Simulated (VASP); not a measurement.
A run of VASP 6.6.1:

Contents of INCAR:

```
SYSTEM = Mg2BeS3
PREC = Accurate
ENCUT = 600
EDIFF = 1E-7
ISMEAR = 0
SIGMA = 0.15
LREAL = .FALSE.
LASPH = .TRUE.
NELM = 120
ALGO = Normal
ISIF = 3
LWAVE = .FALSE.
LCHARG = .FALSE.
GGA = PE
IBRION = 2
NSW = 36
EDIFFG = -0.08
GGA_COMPAT = .FALSE.
NELMIN = 4
```

Contents of KPOINTS:

```
regular mesh
0
G
  4 4 1
  0 0 0
```

POSCAR

```
Mg2BeS3
1.0
    3.8000000000      0.0000000000      0.0000000000
   -1.9000000000      3.2908965300      0.0000000000
    0.0000000000      0.0000000000     17.6000000000
Mg Be S
4 2 6
Direct
    0.3333333300      0.6666666700      0.5800000000
    0.0000000000      0.0000000000      0.2450000000
    0.6666666700      0.3333333300      0.0800000000
    0.0000000000      0.0000000000      0.7450000000
    0.6666666700      0.3333333300      0.4490000000
    0.3333333300      0.6666666700      0.9490000000
    0.6666666700      0.3333333300      0.3270000000
    0.0000000000      0.0000000000      0.5000000000
    0.3332333300      0.6665666700      0.1630000000
    0.3333333300      0.6666666700      0.8270000000
    0.0000000000      0.0000000000      0.0000000000
    0.6666666700      0.3332333300      0.6630000000
```

Potentials or basis: VASP PAW PBE potentials, release 64 (Mg, Be, S).

Run with:

```sh
$ cat potpaw_PBE.64/Mg/POTCAR potpaw_PBE.64/Be/POTCAR potpaw_PBE.64/S/POTCAR > POTCAR
$ mpirun -np 1 vasp_std > vasp.out
```

Hardware: 1 thread of Oxide Virtual Turin-like Processor (shared host).

Task: Estimate the wall time of this run.

Result: It took 12 min on 1 thread of Oxide Virtual Turin-like Processor, on a shared host, peak memory 0.38 GiB. Counts: scf iterations 120, k points 10, ion steps 11.
